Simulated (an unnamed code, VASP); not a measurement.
One calculation of GaP, two programs

The input INCAR:

```
PREC     = Accurate       # precision mode
ENCUT    = 500            # plane-wave cutoff, eV
EDIFF    = 1E-7           # SCF threshold, eV
ISMEAR   = 0              # smearing method
SIGMA    = 0.02           # smearing width, eV
LREAL    = False          # projectors in reciprocal space
LASPH    = True           # aspherical terms in the spheres
NELM     = 120            # most SCF steps
ALGO     = Normal         # electronic algorithm
ISIF     = 3              # what is computed and relaxed
LWAVE    = False          # write WAVECAR
LCHARG   = False          # write CHGCAR
GGA      = PE             # functional
IBRION   = 2              # ionic algorithm
NSW      = 100            # ionic steps
EDIFFG   = -0.002         # ionic threshold
GGA_COMPAT= False        
NELMIN   = 4
```

Contents of KPOINTS:

```
Automatic mesh
0
Gamma
  10 10 10
```

Contents of POSCAR:

```
GaP
1.0
    0.0000000000      2.7200000000      2.7200000000
    2.7200000000      0.0000000000      2.7200000000
    2.7200000000      2.7200000000      0.0000000000
Ga P
1 1
Direct
    0.0000000000      0.0000000000      0.0000000000
    0.2500000000      0.2500000000      0.2500000000
```

Input for the unnamed code:

```yaml
crystal:
  lattice:
    - [0.0, 2.72, 2.72]
    - [2.72, 0.0, 2.72]
    - [2.72, 2.72, 0.0]
  atoms:
    - { symbol: Ga, position: [0.0, 0.0, 0.0] }
    - { symbol: P, position: [0.25, 0.25, 0.25] }
basis:
  ecutwfc: 420
kpoints:
  mp_grid: { grid: [10, 10, 10] }
hamiltonian:
  xc: pbe
  pseudopotentials: { kind: paw, paw: { folder: soft_1 } }
scf:
  occupations: { method: gaussian, width: 0.02 }
output:
  forces: true
  stress: true
  eigenvalues: true
relax:
  adjacent_minimum: "off"
  f_tol: 0.002
  max_steps: 80
  cell: { stress_tol: 0.02 }
```

Alike in both runs: task relaxation of cell and atoms; functional PBE; k mesh 10 × 10 × 10; occupations gaussian, width 0.02 eV; no spin polarisation.

```csv
,VASP,unnamed code
version,VASP 6.6.1,unnamed code
potentials or method,"VASP PAW PBE potentials, release 64 (Ga_d, P)","scalar-relativistic, plane waves, PAW"
plane-wave cutoff (eV),500,420
valence electrons in the cell,18,18
```

```tsv
	VASP	unnamed code	unnamed code less VASP
gap on the k mesh at the Fermi level, each at its own relaxed structure (eV)	1.58	1.58	-0.002
relaxed volume (Å³/atom)	20.86	20.87	+0.016
relaxed length of the cell vector where the two differ most in proportion (Å)	3.893	3.894	+0.0010
```

Cost of the runs:

- unnamed code: 6.4 s of wall time on 4 threads of an AMD EPYC 7R43 (Zen 3), started by `dft run input.yaml --threads 4 --pin off --max-ram 10240MiB --backend cpu --events-out ev --progress --plain --runs-dir out`.

Each time is that of a single run on a shared host, so it is rough. The unnamed code's time covers its whole relaxation, of 5 steps. The unnamed code was a development build. These times show the scale of the cost.
